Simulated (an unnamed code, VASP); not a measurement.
Two plane-wave programs on ZrS2

```xyz
3
Lattice="3.6430 0.0129 0.0168 -1.8103 3.1865 -0.0386 0.0307 -0.0641 6.6970" Properties=species:S:1:pos:R:3 pbc="T T T"
Zr   -0.1375    0.1346   -0.0532
S     0.1430    1.9888    1.3672
S     1.8579    1.0119    5.3612
```

Change from the starting cell: all atoms moved at random (sigma 0.1 Å), cell strained at random (1 %).

Alike in both runs: task single point; functional PBE; k mesh 10 × 10 × 6; occupations gaussian, width 0.05 eV; no spin polarisation.

|  | VASP | unnamed code |
| --- | --- | --- |
| version | VASP 6.6.1 | unnamed code |
| potentials or method | VASP PAW PBE potentials, release 64 (Zr_sv, S) | scalar-relativistic, plane waves, PAW |
| plane-wave cutoff (eV) | 500 | 420 |
| valence electrons in the cell | 24 | 24 |

```tsv
	VASP	unnamed code	unnamed code less VASP
gap on the k mesh at the Fermi level (eV)	1.71	1.70	-0.008
least direct gap on the mesh (eV)	1.86	1.85	-0.007
pressure (GPa)	8.3	8.3	+0.04
traceless stress, the component that is largest in VASP (GPa)	2.64	2.64	+0.002
rms of the force components (eV/Å)	1.183	1.182	-0.0013
```

Atom by atom the forces differ by 0.003 eV/Å (rms over components).

How long it took:

|  | VASP | unnamed code |
| --- | --- | --- |
| wall time | not given | 14 s |
| run on | 1 core | 2 threads |
| processor | virtual AMD Turin | Arm Neoverse V2 |
| launch command | `mpirun -np 1 vasp_std > vasp.out` | `dft run input.yaml --threads 2 --pin off --max-ram 2662MiB --backend cpu --events-out ev --progress --plain --runs-dir out` |

Each time is that of a single run on a shared host, so it is rough. A time includes anything else that the run computed. The unnamed code was a development build. These times show the scale of the cost.
